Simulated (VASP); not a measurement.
GdCu, 2 atoms in the cell. Symmetry: Pm-3m, No. 221, cubic system. Conventional cell: a = 3.502 Å, b = 3.502 Å, c = 3.502 Å, α = 90.00°, β = 90.00°, γ = 90.00°. Gd (site symmetry m-3m) has 8 Cu at 3.03 Å and 6 Gd at 3.50 Å within 4.0 Å. Within 4.0 Å of Cu (site symmetry m-3m) lie 8 Gd at 3.03 Å and 6 Cu at 3.50 Å. 

| Quantity | Value |
| --- | --- |
| Program | VASP 6.6.1 |
| Task | single point |
| Functional | r2SCAN |
| Potentials or basis | VASP PAW PBE potentials, release 64 (Gd, Cu) |
| Cutoff | 520 eV |
| k mesh | 10 × 10 × 10 |
| Occupations | methfessel-paxton, width 0.25 eV |
| Spin | collinear spin, ferromagnetic start |
| Starting moments | [4.9, 0.0] μB |
| Dipole correction | no |
| Further INCAR settings | ALGO = Normal; EDIFF = 1e-06; NBANDS = 26 |

Potentials or basis: VASP PAW PBE potentials, release 64 (Gd, Cu).

Command:

```bash
$ cat potpaw_PBE.64/Gd/POTCAR potpaw_PBE.64/Cu/POTCAR > POTCAR
$ cp INCAR.step1 INCAR
$ mpirun -np 1 vasp_std > vasp.out
$ cp INCAR.step2 INCAR
$ mpirun -np 1 vasp_std > vasp.out
```

Hardware: 1 thread of Intel(R) Xeon(R) Platinum 8259CL CPU @ 2.50GHz (Skylake/Cascade Lake) (shared host).

Question: How long does it take, and how much memory?

Answer: Run time: 8.1 min on 1 thread of Intel(R) Xeon(R) Platinum 8259CL CPU @ 2.50GHz (Skylake/Cascade Lake) (shared host), peak memory 0.27 GiB. Counts: k points 56.
